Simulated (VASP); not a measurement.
# BAs in VASP: a series of runs

The runs below take BAs through single point, with PBE+D3(BJ).

Everything below comes from runs of VASP 6.6.1. Logs are shortened: lines on timing, memory, paths and dates and some standing lists are left out, and cuts for length are marked.

## 1. The cell of the first run

The cell holds a slab with vacuum, 4 atoms: a = 3.375 Å, b = 3.375 Å, c = 17.500 Å, α = 90.00°, β = 90.00°, γ = 120.00°.

## 2. Single point, PBE+D3(BJ) (layers slid over each other)

File INCAR:

```
ALGO = Normal ; DIPOL = 0.5 0.5 0.359
EDIFF = 1E-6 ; ENCUT = 420
GGA = PE ; GGA_COMPAT = False
IDIPOL = 3 ; ISIF = 2
ISMEAR = 0 ; IVDW = 12
LASPH = True ; LCHARG = False
LDIPOL = True ; LREAL = False
LWAVE = False ; NBANDS = 16
NELM = 120 ; NELMDL = -8
PREC = Accurate ; SIGMA = 0.05
```

File KPOINTS:

```
k-points
0
Gamma
  9 9 1
```

File POSCAR:

```
BAs
1.0
    3.3752582386      0.0000000000      0.0000000000
   -1.6876291193      2.9230593790      0.0000000000
    0.0000000000      0.0000000000     17.5000000000
B As
2 2
Direct
    0.3333333333      0.6666666667      0.2571428571
    0.6666666667      1.3333333333      0.4617142857
    0.6666666667      0.3333333333      0.2571428571
    1.0000000000      1.0000000000      0.4617142857
```

Potentials or basis: VASP PAW PBE potentials, release 64 (B, As).

Command:

```sh
$ cat potpaw_PBE.64/B/POTCAR potpaw_PBE.64/As/POTCAR > POTCAR
$ mpirun -np 1 vasp_std > vasp.out
```

OUTCAR:

```text
EDIFF = 1E-6
   ENCUT = 420
   GGA = PE
   ISIF = 2
   ISMEAR = 0
   IVDW = 12
   LASPH = True
   LREAL = False
   NELM = 120
   NELMDL = -8
   PREC = Accurate
 IVDW          = 12

 ion  position               nearest neighbor table
   1  0.333  0.667  0.257-   3 1.95   3 1.95   3 1.95
   2  0.667  0.333  0.462-   4 1.95   4 1.95   4 1.95
   3  0.667  0.333  0.257-   1 1.95   1 1.95   1 1.95
   4  0.000  0.000  0.462-   2 1.95   2 1.95   2 1.95

  LATTYP: Found a hexagonal cell.
 ALAT       =     3.3752582386
 C/A-ratio  =     5.1847884704

  Lattice vectors:

 A1 = (   3.3752582386,   0.0000000000,   0.0000000000)
 A2 = (  -1.6876291193,   2.9230593790,   0.0000000000)
 A3 = (   0.0000000000,   0.0000000000,  17.5000000000)

Analysis of symmetry for initial positions (statically):
=====================================================================
 Subroutine PRICEL returns:
 Original cell was already a primitive cell.

 Routine SETGRP: Setting up the symmetry group for a
 hexagonal supercell.

 Subroutine GETGRP returns: Found  6 space group operations
 (whereof  6 operations were pure point group operations)
 out of a pool of 24 trial point group operations.

The static configuration has the point symmetry C_3v.

Analysis of symmetry for dynamics (positions and initial velocities):
=====================================================================
 Subroutine PRICEL returns:
 Original cell was already a primitive cell.

 Routine SETGRP: Setting up the symmetry group for a
 hexagonal supercell.

 Subroutine GETGRP returns: Found  6 space group operations
 (whereof  6 operations were pure point group operations)
 out of a pool of 24 trial point group operations.

The dynamic configuration has the point symmetry C_3v.

 Subroutine INISYM returns: Found  6 space group operations
 (whereof  6 operations are pure point group operations),
 and found     1 'primitive' translations

----------------------------------------------------------------------------------------

                                     Primitive cell

  volume of cell :     172.6564

  direct lattice vectors                    reciprocal lattice vectors
     3.375258239  0.000000000  0.000000000     0.296273627  0.171053658  0.000000000
    -1.687629119  2.923059379  0.000000000     0.000000000  0.342107316  0.000000000
     0.000000000  0.000000000 17.500000000     0.000000000  0.000000000  0.057142857

  length of vectors
     3.375258239  3.375258239 17.500000000     0.342107316  0.342107316  0.057142857

  position of ions in fractional coordinates (direct lattice)
     0.333333333  0.666666667  0.257142857
     0.666666667  0.333333333  0.461714286
     0.666666667  0.333333333  0.257142857
     0.000000000  0.000000000  0.461714286

  ion indices of the primitive-cell ions
   primitive index   ion index
                 1           1
                 2           2
                 3           3
                 4           4

----------------------------------------------------------------------------------------

 KPOINTS: k-points

Automatic generation of k-mesh.
 Grid dimensions read from file:
 generate k-points for:    9    9    1

 Generating k-lattice:

  Cartesian coordinates                     Fractional coordinates (reciprocal lattice)
     0.032919292  0.019005962  0.000000000     0.111111111  0.000000000  0.000000000
     0.000000000  0.038011924  0.000000000     0.000000000  0.111111111  0.000000000
     0.000000000  0.000000000  0.057142857     0.000000000  0.000000000  1.000000000

  Length of vectors
     0.038011924  0.038011924  0.057142857

  Shift w.r.t. Gamma in fractional coordinates (k-lattice)
     0.000000000  0.000000000  0.000000000

 Subroutine IBZKPT returns following result:
 ===========================================

 Found     12 irreducible k-points:

 Following reciprocal coordinates:
            Coordinates               Weight
  0.000000  0.000000  0.000000      1.000000
  0.111111 -0.000000  0.000000      6.000000
  0.222222 -0.000000  0.000000      6.000000
  0.333333  0.000000  0.000000      6.000000
  0.444444 -0.000000  0.000000      6.000000
  0.111111  0.111111  0.000000      6.000000
  0.222222  0.111111  0.000000     12.000000
  0.333333  0.111111  0.000000     12.000000
  0.444444  0.111111  0.000000      6.000000
  0.222222  0.222222  0.000000      6.000000
  0.333333  0.222222  0.000000     12.000000
  0.333333  0.333333  0.000000      2.000000
   k-points           NKPTS =     12   k-points in BZ     NKDIM =     12   number of bands    NBANDS=     16
   number of dos      NEDOS =    301   number of ions     NIONS =      4
   total plane-waves  NPLWV =  69120
   dimension x,y,z NGX =    24 NGY =   24 NGZ =  120
   dimension x,y,z NGXF=    48 NGYF=   48 NGZF=  240
   ions per type =               2   2
   NGX,Y,Z   is equivalent  to a cutoff of  11.82, 11.82, 11.40 a.u.
   NGXF,Y,Z  is equivalent  to a cutoff of  23.64, 23.64, 22.80 a.u.
 SYSTEM =  unknown system
   PREC   = accura    normal or accurate (medium, high low for compatibility)
   ISTART =      0    job   : 0-new  1-cont  2-samecut
   ICHARG =      2    charge: 1-file 2-atom 10-const
   ISPIN  =      1    spin polarized calculation?
   LNONCOLLINEAR =      F non collinear calculations
   LSORBIT =      F    spin-orbit coupling
   LASPH  =      T    aspherical Exc in radial PAW
   ENCUT  =  420.0 eV  30.87 Ry    5.56 a.u.   5.64  5.64 29.24*2*pi/ulx,y,z
   NELM   =    120;   NELMIN=  2; NELMDL= -8     # of ELM steps
   EDIFF  = 0.1E-05   stopping-criterion for ELM
   LREAL  =      F    real-space projection
   EDIFFG = 0.1E-04   stopping-criterion for IOM
   NSW    =      0    number of steps for IOM
   IBRION =     -1    ionic relax: 0-MD 1-quasi-New 2-CG
   NFREE  =      0    steps in history (QN), initial steepest desc. (CG)
   ISIF   =      2    stress and relaxation
   ISYM   =      2    0-nonsym 1-usesym 2-fastsym
   POTIM  = 0.5000    time-step for ionic-motion
   TEBEG  =    0.0;   TEEND  =   0.0 temperature during run
   PSTRESS=    0.0 pullay stress
   NELECT =      16.0000    total number of electrons
   NUPDOWN=      -1.0000    fix difference up-down
   EMIN   =  10.00;   EMAX   =-10.00  energy-range for DOS
   EFERMI =   0.00;   METHOD = LEGACY
   ISMEAR =     0;   SIGMA  =   0.05  broadening in eV -4-tet -1-fermi 0-gaus
   EFERMI_NEDOS =   21; number of points for ismear=-14 and -15
   IALGO  =     38    algorithm
   IMIX   =      4    mixing-type and parameters
     AMIX     =   0.40;   BMIX     =  1.00
     AMIX_MAG =   1.60;   BMIX_MAG =  1.00
  volume/ion in A,a.u.               =      43.16       291.29
  Fermi-wavevector in a.u.,A,eV,Ry     =   0.740833  1.399972  7.467343  0.548834
  Thomas-Fermi vector in A             =   1.835330
   LORBIT       =      0    0 simple, 1 ext, 2 COOP (PROOUT), +10 PAW based schemes
   GGA     = PE    functional components
   LHFCALC =     F    Hartree Fock is set to
   AEXX    =    0.0000 exact exchange contribution
   IVDW    =    12    specifies the selected vdW correction
   LEPSILON=     F    determine dielectric tensor
   LRPA    =     F    only Hartree local field effects (RPA)
 non-spin polarized calculation
 Gauss-broadening in eV      SIGMA  =   0.05
  energy-cutoff  :      420.00
  volume of cell :      172.66
 maximum number of plane-waves:      3407
 NGX is ok and might be reduce to    24
   NGX = 11   NGY = 11   NGZ = 59

 dipolmoment           0.000000      0.000000     -0.010691 electrons x Angstroem

 number of electron      15.9999999 magnetization

 dipolmoment           0.000000      0.000000      0.009931 electrons x Angstroem

 Free energy of the ion-electron system (eV)
  ---------------------------------------------------
  ext. energy  EPLUGINS =         0.00000000
  ---------------------------------------------------
  free energy    TOTEN  =       -21.23896452 eV

  energy without entropy =      -21.23896452  energy(sigma->0) =      -21.23896452

 E-fermi :  -1.3121     XC(G=0):  -4.3643

 val. band max:       -1.5446863018   @ k =   0.3333   0.3333   0.0000
 cond. band min:      -0.9430761972   @ k =   0.3333   0.3333   0.0000
 fundamental gap:      0.6016101046
 Fermi energy:        -1.3120506183

 k-point     1 :       0.0000    0.0000    0.0000
  band No.  band energies     occupation
      1     -15.5753      2.00000
      2     -15.2687      2.00000
      3      -6.2339      2.00000
      4      -4.7411      2.00000
      5      -3.1626      2.00000
      6      -3.1626      2.00000
[... 8 lines left out ...]
     15       3.3749      0.00000
     16       3.3749      0.00000

 k-point     2 :       0.1111   -0.0000    0.0000
  band No.  band energies     occupation
      1     -15.4023      2.00000
      2     -15.0980      2.00000
      3      -6.0364      2.00000
      4      -4.5562      2.00000
      5      -4.2229      2.00000
      6      -4.0348      2.00000
[... 8 lines left out ...]
     15       3.9064      0.00000
     16       4.0753      0.00000

 k-point     3 :       0.2222   -0.0000    0.0000
  band No.  band energies     occupation
      1     -14.8947      2.00000
      2     -14.5982      2.00000
      3      -6.2437      2.00000
      4      -6.0384      2.00000
      5      -5.4394      2.00000
      6      -4.2453      2.00000
[... 8 lines left out ...]
     15       4.5637      0.00000
     16       5.6038      0.00000

 k-point     4 :       0.3333    0.0000    0.0000
  band No.  band energies     occupation
      1     -14.1064      2.00000
      2     -13.8279      2.00000
      3      -8.2310      2.00000
      4      -8.0061      2.00000
      5      -4.8711      2.00000
      6      -4.6698      2.00000
[... 8 lines left out ...]
     15       5.6031      0.00000
     16       7.0616      0.00000

 k-point     5 :       0.4444   -0.0000    0.0000
  band No.  band energies     occupation
      1     -13.2758      2.00000
      2     -13.0445      2.00000
      3      -9.6654      2.00000
      4      -9.4646      2.00000
      5      -5.2148      2.00000
      6      -5.0109      2.00000
[... 8 lines left out ...]
     15       6.8933      0.00000
     16       7.1165      0.00000

 k-point     6 :       0.1111    0.1111    0.0000
  band No.  band energies     occupation
      1     -15.0616      2.00000
      2     -14.7623      2.00000
      3      -5.6571      2.00000
      4      -5.5466      2.00000
      5      -5.3551      2.00000
      6      -4.2612      2.00000
[... 8 lines left out ...]
     15       4.1128      0.00000
     16       4.3779      0.00000

 k-point     7 :       0.2222    0.1111    0.0000
  band No.  band energies     occupation
      1     -14.4081      2.00000
      2     -14.1210      2.00000
      3      -7.3368      2.00000
      4      -7.1380      2.00000
      5      -5.1673      2.00000
      6      -4.9775      2.00000
[... 8 lines left out ...]
     15       5.0762      0.00000
     16       5.2238      0.00000

 k-point     8 :       0.3333    0.1111    0.0000
  band No.  band energies     occupation
      1     -13.5540      2.00000
      2     -13.2968      2.00000
      3      -9.0122      2.00000
      4      -8.8027      2.00000
      5      -5.7538      2.00000
      6      -5.5460      2.00000
[... 8 lines left out ...]
     15       6.3346      0.00000
     16       6.8661      0.00000

 k-point     9 :       0.4444    0.1111    0.0000
  band No.  band energies     occupation
      1     -13.0115      2.00000
      2     -12.8032      2.00000
      3      -9.8124      2.00000
      4      -9.6329      2.00000
      5      -5.9525      2.00000
      6      -5.7404      2.00000
[... 8 lines left out ...]
     15       6.4791      0.00000
     16       6.8019      0.00000

 k-point    10 :       0.2222    0.2222    0.0000
  band No.  band energies     occupation
      1     -13.6654      2.00000
      2     -13.3998      2.00000
      3      -8.4614      2.00000
      4      -8.2909      2.00000
      5      -6.3777      2.00000
      6      -6.1960      2.00000
[... 8 lines left out ...]
     15       5.2625      0.00000
     16       5.5337      0.00000

 k-point    11 :       0.3333    0.2222    0.0000
  band No.  band energies     occupation
      1     -12.9147      2.00000
      2     -12.6966      2.00000
      3      -9.4497      2.00000
      4      -9.2814      2.00000
      5      -7.0502      2.00000
      6      -6.8545      2.00000
[... 8 lines left out ...]
     15       5.9254      0.00000
     16       6.6352      0.00000

 k-point    12 :       0.3333    0.3333    0.0000
  band No.  band energies     occupation
      1     -12.5902      2.00000
      2     -12.4015      2.00000
      3      -9.5555      2.00000
      4      -9.4041      2.00000
      5      -7.6669      2.00000
      6      -7.4975      2.00000
[... 8 lines left out ...]
     15       7.0015      0.00000
     16       7.0799      0.00000

------------------------ aborting loop because EDIFF is reached ----------------------------------------

 vacuum level on the upper side and lower side of the slab       (xc-potential included)        -0.140        -0.313

 Edisp (eV)   -0.75716

 E8    (eV) :    -0.3117

  FORCE on cell =-STRESS in cart. coord.  units (eV):
  Direction    XX          YY          ZZ          XY          YZ          ZX
  --------------------------------------------------------------------------------------
  -------------------------------------------------------------------------------------
  Total       0.15715     0.15715     0.09284     0.00000     0.00000    -0.00000
  in kB       1.45827     1.45827     0.86155     0.00000     0.00000    -0.00000
  external pressure =        1.26 kB  Pullay stress =        0.00 kB

 VOLUME and BASIS-vectors are now :
 -----------------------------------------------------------------------------
  energy-cutoff  :      420.00
  volume of cell :      172.66
      direct lattice vectors                 reciprocal lattice vectors
     3.375258239  0.000000000  0.000000000     0.296273627  0.171053658  0.000000000
    -1.687629119  2.923059379  0.000000000     0.000000000  0.342107316  0.000000000
     0.000000000  0.000000000 17.500000000     0.000000000  0.000000000  0.057142857

 POSITION                                       TOTAL-FORCE (eV/Angst)
 -----------------------------------------------------------------------------------
     -0.00000      1.94871      4.50000         0.000000     -0.000000     -0.073572
      1.68763      0.97435      8.08000        -0.000000      0.000000     -0.027064
      1.68763      0.97435      4.50000        -0.000000      0.000000      0.041710
      0.00000      0.00000      8.08000         0.000000      0.000000      0.058926
 -----------------------------------------------------------------------------------
    total drift:                                0.000001     -0.000001      0.000264

  FREE ENERGIE OF THE ION-ELECTRON SYSTEM (eV)
  ---------------------------------------------------
  free  energy   TOTEN  =       -21.9961202168 eV

  energy  without entropy=      -21.9961202168  energy(sigma->0) =      -21.99612022

 vacuum level on the upper side and lower side of the slab         3.313         3.135
```

Wall time 86 s (1 thread of Intel Xeon (Emerald Rapids), shared host); peak memory 0.24 GiB.

Results:

```
Free energy                : -21.9961 eV
Largest force              : 0.074 eV/Å
Band gap on the k mesh     : 0.60 eV
Dispersion energy per atom : -0.189 eV
```

Forces in eV/Å, atoms in the order of the input:
```
B    0.000  0.000 -0.074
B    0.000  0.000 -0.027
As   0.000  0.000  0.042
As   0.000  0.000  0.059
```

Levels at points of the mesh, in eV from the valence-band top:
| k point | band 4 | band 5 | band 6 | band 7 | band 8 | band 9 | band 10 | band 11 | band 12 | band 13 |
| --- | --- | --- | --- | --- | --- | --- | --- | --- | --- | --- |
| (0.00, 0.00, 0.00) | -3.20 | -1.62 | -1.62 | -1.45 | -1.45 | 3.65 | 3.76 | 3.98 | 4.46 | 4.72 |

Caveat: the cell differs from its parent crystal (layers slid over each other); semilocal functionals underestimate gaps, and a narrow one can read as zero.

(Continued in part 2 of 2.)
